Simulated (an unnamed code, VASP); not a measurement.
**Tl in VASP and in the unnamed code**

```xyz
2
Lattice="0.0000 3.2492 3.2492 3.2492 0.0000 3.2492 3.2492 3.2492 0.0000" Properties=species:S:1:pos:R:3 pbc="T T T"
Tl    3.2492    3.2492    3.2492
Tl    4.8738    4.8738    4.8738
```

Alike in both runs: task relaxation of cell and atoms; functional r2SCAN; k mesh 4 × 4 × 4; occupations gaussian, width 0.1 eV; no spin polarisation.

|  | VASP | unnamed code |
| --- | --- | --- |
| version | VASP 6.6.1 | unnamed code |
| potentials or method | VASP PAW PBE potentials, release 64 (Tl_d), cutoff 600 eV | scalar-relativistic, plane waves, PAW |
| valence electrons in the cell | 26 | 26 |

```tsv
	VASP	unnamed code	unnamed code less VASP
gap on the k mesh at the Fermi level, each at its own relaxed structure (eV)	none	none	-
relaxed volume (Å³/atom)	41.12	40.69	-0.439
relaxed cell length with the largest relative difference (Å)	4.881	4.864	-0.0174
```

VASP's potentials were made for PBE, not for r2SCAN. A gap of «none» marks a metal or a gap that the smearing closes.

The k mesh is coarse, so the values compare programs but aren't converged. Neither program's run includes spin-orbit coupling. Noted on VASP's run: the volume moved by over 15 %.
